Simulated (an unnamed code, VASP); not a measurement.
**One calculation of CoO, two programs**

File INCAR:

```
SYSTEM = CoO
  ALGO = Normal
  EDIFF = 1E-6
  ENCUT = 700
  GGA = PE
  GGA_COMPAT = .False.
  ISIF = 2
  ISMEAR = -1
  ISPIN = 2
  LASPH = .True.
  LCHARG = .False.
  LMAXMIX = 4
  LORBIT = 11
  LREAL = .False.
  LWAVE = .False.
  MAGMOM = 2 0
  NBANDS = 22
  NELM = 200
  PREC = Accurate
  SIGMA = 0.05
```

Contents of KPOINTS:

```
k-points
0
Gamma
  12 12 12
  0 0 0
```

Contents of POSCAR:

```
CoO
1.0
   -1.4876195573      1.4876195573      2.0787705126
    1.4876195573     -1.4876195573      2.0787705126
    1.4876195573      1.4876195573     -2.0787705126
Co O
1 1
Direct
    0.0000000000      0.0000000000      0.0000000000
    0.5000000000      0.5000000000      0.0000000000
```

input.yaml

```yaml
crystal:
  lattice:
    - [-1.4876195573, 1.4876195573, 2.0787705126]
    - [1.4876195573, -1.4876195573, 2.0787705126]
    - [1.4876195573, 1.4876195573, -2.0787705126]
  atoms:
    - { symbol: Co, position: [0.0, 0.0, 0.0], spin: 2.0 }
    - { symbol: O, position: [0.5, 0.5, 0.0] }
hamiltonian:
  xc: pbe
  pseudopotentials: { kind: paw }
magnetization:
  spin_polarized: true
kpoints:
  mp_grid: { grid: [12, 12, 12] }
scf:
  occupations: { method: fermi_dirac, width: 0.05 }
output:
  forces: true
  stress: true
  eigenvalues: true
  write_density: true
  write_potential: true
  elf: true
  volumetric_format: npy
```

Alike in both runs: task single point; functional PBE; k mesh 12 × 12 × 12; occupations fermi-dirac, width 0.05 eV; collinear spin.

```csv
,VASP,unnamed code
version,VASP 6.6.1,unnamed code
potentials or method,"VASP PAW PBE potentials, release 64 (Co_sv, O)",unnamed-code PAW
plane-wave cutoff (eV),700,420
valence electrons in the cell,23,23
```

```tsv
	VASP	unnamed code	unnamed code less VASP
gap on the k mesh at the Fermi level (eV)	none	none	-
pressure (GPa)	5.9	7.1	+1.19
traceless stress, the component that is largest in VASP (GPa)	0.30	0.29	-0.006
net moment per atom (μB)	1.38	1.39	+0.007
size of the moment on the site where the two differ most (μB)	2.41	2.37	-0.040
```

Site moments also hang on the region over which each program counts them. A gap of «none» marks a metal or a gap that the smearing closes. With one functional, cell and mesh, what is left measures potentials, basis and numerics.

Run times:

|  | VASP | unnamed code |
| --- | --- | --- |
| wall time | not given | 14 s |
| run on | 1 core | 2 threads |
| processor | Intel Xeon Platinum 8488C (Sapphire Rapids) | Intel Xeon Platinum 8259CL (Skylake/Cascade Lake) |
| launch command | `mpirun -np 1 vasp_std > vasp.out` | `dft run input.yaml --threads 2 --pin off --max-ram 5632MiB --backend cpu --events-out ev --progress --plain --runs-dir out` |

Each run was timed once on a host shared with other jobs, which can slow it. A time includes anything else that the run computed. The unnamed code was a development build.
